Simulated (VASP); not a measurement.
Write the native input for VASP 6.6.1 that does the following.

- Task: single point
- Functional: PBE
- Potentials or basis: VASP PAW PBE potentials, release 64 (Si, Ni, Cu)
- Cutoff: 520 eV
- k mesh: 3 × 2 × 3
- Occupations: methfessel-paxton, width 0.1 eV
- Spin: no spin polarisation
- Dipole correction: no
- Further INCAR settings: LREAL = Auto; ALGO = Normal; EDIFF = 1e-06; NBANDS = 140

The structure of CuSi16Ni16 (a cell with a defect) lies in POSCAR:

```
CuSi16Ni16
1.0
   -5.1384089300      3.3970617500      5.5985038700
    5.1384089300     -3.3970617500      5.5985038700
    5.1384089300      3.3970617500     -5.5985038700
Si Ni Cu
16 16 1
Direct
    0.1675883661      0.2063561861      0.7898442294
    0.1522361920      0.7097572704      0.2503965606
    0.6666420695      0.2065685438      0.2886509826
    0.7093449555      0.7100144854      0.8071495843
    0.3334707959      0.2971694358      0.2141151835
    0.3182629454      0.8097544927      0.7424050661
    0.8302493909      0.2922898583      0.7128937859
    0.8344741423      0.7959754955      0.2116885819
    0.3356190146      0.1160040682      0.5426856869
    0.3349859520      0.6201430191      0.0344911729
    0.8235387199      0.1158939949      0.0306879150
    0.8363594885      0.6199906721      0.5356954649
    0.1481735063      0.3511889990      0.4530252062
    0.1716703983      0.8861158591      0.9645249221
    0.6667251204      0.3812695942      0.9644079387
    0.6679109979      0.8866496875      0.4694549803
    0.4680798141      0.1010924251      0.8831848442
    0.4791834300      0.5999501494      0.3713639906
    0.9624877237      0.0934104202      0.3808703196
    0.9728227418      0.5930124424      0.8703515449
    0.0242874653      0.3970967119      0.1125917984
    0.0228967865      0.9063566234      0.6151057347
    0.5348034923      0.3970819808      0.6230632657
    0.5419277662      0.9066422613      0.1344254452
    0.0293143390      0.4077202412      0.6291452171
    0.0398787386      0.9264137625      0.1370261633
    0.5311071650      0.4095293645      0.1288577903
    0.5309384425      0.9112416241      0.6299530725
    0.4665030970      0.0905243940      0.3700946177
    0.4759792842      0.5886390789      0.8816201333
    0.9704880076      0.0905694154      0.8744632087
    0.9567993647      0.5886937888      0.3623958162
    0.3309854735      0.6085581716      0.5276008186
```

One way to write it, as run:

INCAR

```
SYSTEM = CuSi16Ni16
ALGO = Normal
EDIFF = 1E-6
ENCUT = 520
GGA = PE
ISIF = 2
ISMEAR = 1
LASPH = .True.
LCHARG = .False.
LREAL = Auto
LWAVE = .False.
NBANDS = 140
NELM = 60
PREC = Accurate
SIGMA = 0.1
```

KPOINTS

```
k-points
0
Gamma
  3 2 3
  0 0 0
```

Potentials or basis: VASP PAW PBE potentials, release 64 (Si, Ni, Cu).

Command:

```sh
$ cat potpaw_PBE.64/Si/POTCAR potpaw_PBE.64/Ni/POTCAR potpaw_PBE.64/Cu/POTCAR > POTCAR
$ mpirun -np 1 vasp_std > vasp.out
```

Results of the run:

```
Pressure               : 6.7 GPa
Largest force          : 0.024 eV/Å
Band gap on the k mesh : zero (an odd number of electrons rules out a gap without spin polarisation)
```

Caveat: the k points lie up to 0.41 Å⁻¹ apart, too coarse for converged energies and pressures of a metal.

It took 40 min on 1 thread of Intel(R) Xeon(R) Platinum 8259CL CPU @ 2.50GHz (Skylake/Cascade Lake), on a shared host, peak memory 0.78 GiB.
